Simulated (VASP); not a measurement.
SbPt:

```
Pt Sb
1.0
     0.00000    2.77466    2.77466
     2.77466    0.00000    2.77466
     2.77466    2.77466    0.00000
Pt Sb
1 1
Direct
  0.50000 0.50000 0.50000
  0.00000 0.00000 0.00000
```

Base run:

| Item | Value |
| --- | --- |
| Program | VASP 6.6.1 |
| Functional | PBE |
| Potentials or basis | VASP PAW PBE potentials, release 64 (Pt, Sb) |
| Cutoff | 500 eV |
| k mesh | 12 × 12 × 12 |
| Occupations | gaussian, width 0.05 eV |
| Spin | no spin polarisation |

Its results: band gap on the k mesh zero (an odd number of electrons rules out a gap without spin polarisation); pressure -0.3 GPa.

**Question.** After a change of settings the same cell gave: band gap on the k mesh zero (an odd number of electrons rules out a gap without spin polarisation); pressure -5.5 GPa. Which change was it?
A. occupations from gaussian, width 0.05 eV to tetrahedron
B. functional from PBE to LDA; potentials or basis from VASP PAW PBE potentials, release 64 (Pt, Sb) to VASP PAW LDA potentials, release 64 (Pt, Sb)
C. functional from PBE to PBEsol

**Answer.** C.

PBEsol binds more tightly than PBE, so the same cell stands under less pressure.

Caveats: spin-orbit coupling is left out, which moves the levels of the heavy elements; an odd number of electrons without spin polarisation forces a metal; a magnetic or distorted state may lie lower; the cell stands under tension (at least some runs); the PAW data sets were made with another functional, which shifts forces and pressure a little (at least some runs).

Wall time of the runs with 2 atoms in the input: PBEsol single point, 60 s; LDA single point, 64 s; PBE single point (2 runs), 74 to 79 s each. They ran on one MPI rank of Intel Xeon 8259CL. Launch command: `mpirun -np 1 vasp_std > vasp.out`. Each time covers all that its run computed. The hosts were shared with other jobs.
